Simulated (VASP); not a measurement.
A run of VASP 6.6.1 is set up as follows.

File INCAR:

```
SYSTEM = La2O3
PREC = Accurate
ENCUT = 600
EDIFF = 1E-6
ISMEAR = -1
SIGMA = 0.01
LREAL = .False.
LASPH = .True.
NELM = 200
ALGO = Normal
ISIF = 2
LWAVE = .False.
LCHARG = .False.
GGA = PE
NBANDS = 28
GGA_COMPAT = .False.
LMAXMIX = 6
```

Contents of KPOINTS:

```
Automatic mesh
0
Gamma
  2 2 2
  0 0 0
```

POSCAR

```
La2O3
1.0
    3.9405726846     -0.0000000280      0.0000000000
   -1.9702863181      3.4126360643      0.0000000000
    0.0000000000      0.0000000000      6.1878594200
La O
2 3
Direct
    0.6695046333      0.3306761857      0.7528389287
    0.3304953667      0.6693238143      0.2471610713
    0.6680784383      0.3318324146      0.3535638794
    0.3319215617      0.6681675854      0.6464361206
    0.0000000000      0.0000000000      0.0000000000
```

Potentials or basis: VASP PAW PBE potentials, release 64 (La, O).

Command:

```console
$ cat potpaw_PBE.64/La/POTCAR potpaw_PBE.64/O/POTCAR > POTCAR
$ mpirun -np 1 vasp_std > vasp.out
```

Question: Predict the largest force.

Answer: 0.234 eV/Å.

Question: Predict the pressure.

Answer: 0.7 GPa.

Question: Estimate the band gap on the k mesh.

Answer: 3.81 eV (least direct gap 4.11 eV).

Forces in eV/Å, atoms in the order of the input:
```
La  -0.114  0.064  0.022
La   0.114 -0.064 -0.022
O   -0.107  0.062  0.199
O    0.107 -0.062 -0.199
O    0.000  0.000  0.000
```

Caveat: the k points lie up to 0.92 Å⁻¹ apart; spin-orbit coupling is left out, which moves the levels of the heavy elements. A k mesh can miss the band edges.

Time and hardware: the PBE single point behind this (5 atoms in its input) took 84 s on one MPI rank of Intel Xeon 8259CL. The host was shared, so the time is rough.
